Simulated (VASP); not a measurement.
A run of VASP 6.6.1:

File POSCAR:

```
Ta2O5
1.0
    3.7025126627      0.0000000000      0.0000000000
    0.0000000000      3.9070026609      0.0000000000
    0.0000000000      0.0000000000      6.6901256821
Ta O
2 5
Direct
    0.5000000000      0.0000000000      0.5000000000
    0.0000000000      0.0000000000      0.0000000000
    0.0000000000      0.0000000000      0.3197696334
    0.0000000000      0.0000000000      0.6802303666
    0.5000000000      0.5000000000      0.5000000000
    0.5000000000      0.0000000000      0.0000000000
    0.0000000000      0.5000000000      0.0000000000
```

INCAR.step1

```
ALGO = Normal ; EDIFF = 1E-4
ENCUT = 520 ; GGA = PE
ISMEAR = 0 ; LASPH = T
LCHARG = F ; LREAL = F
LWAVE = T ; NBANDS = 35
NELM = 60 ; PREC = Accurate
SIGMA = 0.02
```

INCAR.step2

```
ALGO = Normal ; EDIFF = 1E-7
ENCUT = 520 ; ISIF = 2
ISMEAR = 0 ; ISTART = 1
LASPH = T ; LCHARG = F
LMIXTAU = T ; LREAL = F
LWAVE = F ; METAGGA = R2SCAN
NBANDS = 35 ; NELM = 60
PREC = Accurate ; SIGMA = 0.02
```

The input KPOINTS:

```
k-points
0
Gamma
  8 8 4
```

Potentials or basis: VASP PAW PBE potentials, release 64 (Ta_pv, O).

Command:

```bash
$ cat potpaw_PBE.64/Ta_pv/POTCAR potpaw_PBE.64/O/POTCAR > POTCAR
$ cp INCAR.step1 INCAR
$ mpirun -np 1 vasp_std > vasp.out
$ cp INCAR.step2 INCAR
$ mpirun -np 1 vasp_std > vasp.out
```

Hardware: 1 thread of Intel Xeon 8481C (shared host).

Question: Estimate the wall time of this run.

Answer: It took 13 min on 1 thread of Intel Xeon 8481C (shared host), peak memory 0.35 GiB. Counts: k points 75.
